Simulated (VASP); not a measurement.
A run of VASP 6.6.1:

Contents of INCAR:

```
  PREC = Accurate
  ENCUT = 520
  EDIFF = 1E-7
  ISMEAR = 0
  SIGMA = 0.05
  LREAL = Auto
  LASPH = True
  NELM = 80
  ALGO = Normal
  ISIF = 2
  LWAVE = False
  LCHARG = False
  LDIPOL = True
  IDIPOL = 3
  DIPOL = 0.5 0.5 0.298
  GGA = PE
  IVDW = 12
  NBANDS = 52
```

KPOINTS

```
Automatic mesh
0
Gamma
  4 4 1
```

File POSCAR:

```
Si8N
1.0
    7.6310340417      0.0000000000      0.0000000000
    0.0000000000      6.3129357835      0.0000000000
    0.0000000000      0.0000000000     23.0318711348
Si N
16 2
Direct
    0.0000000000      0.9369021389      0.1736723854
    0.5000000000      0.9369021389      0.1736723854
    0.0000000000      0.5630978611      0.1736723854
    0.5000000000      0.5630978611      0.1736723854
    0.2500000000      0.4369021389      0.2214950258
    0.7500000000      0.4369021389      0.2214950258
    0.2500000000      0.0630978611      0.2214950258
    0.7500000000      0.0630978611      0.2214950258
    0.2500000000      0.9332664455      0.3177235001
    0.7500000000      0.9332664455      0.3177235001
    0.2500000000      0.5667335545      0.3177235001
    0.7500000000      0.5667335545      0.3177235001
    0.0000000000      0.4266292811      0.3574121741
    0.5000000000      0.4266292811      0.3574121741
    0.0000000000      0.0733707189      0.3574121741
    0.5000000000      0.0733707189      0.3574121741
    0.2500000000      0.6766292811      0.5180591305
    0.2500000000      0.6766292811      0.5658190365
```

Potentials or basis: VASP PAW PBE potentials, release 64 (Si, N).

Launch:

```console
$ cat potpaw_PBE.64/Si/POTCAR potpaw_PBE.64/N/POTCAR > POTCAR
$ mpirun -np 1 vasp_std > vasp.out
```

Hardware: 1 thread of AMD EPYC 7R13 Processor (Zen 3) (shared host).

**Question.** How long does it take, and how much memory?

**Answer.** Wall time 22 min on 1 thread of AMD EPYC 7R13 Processor (Zen 3), with other jobs on the host, peak memory 1.1 GiB. Counts: scf iterations 27, k points 9.
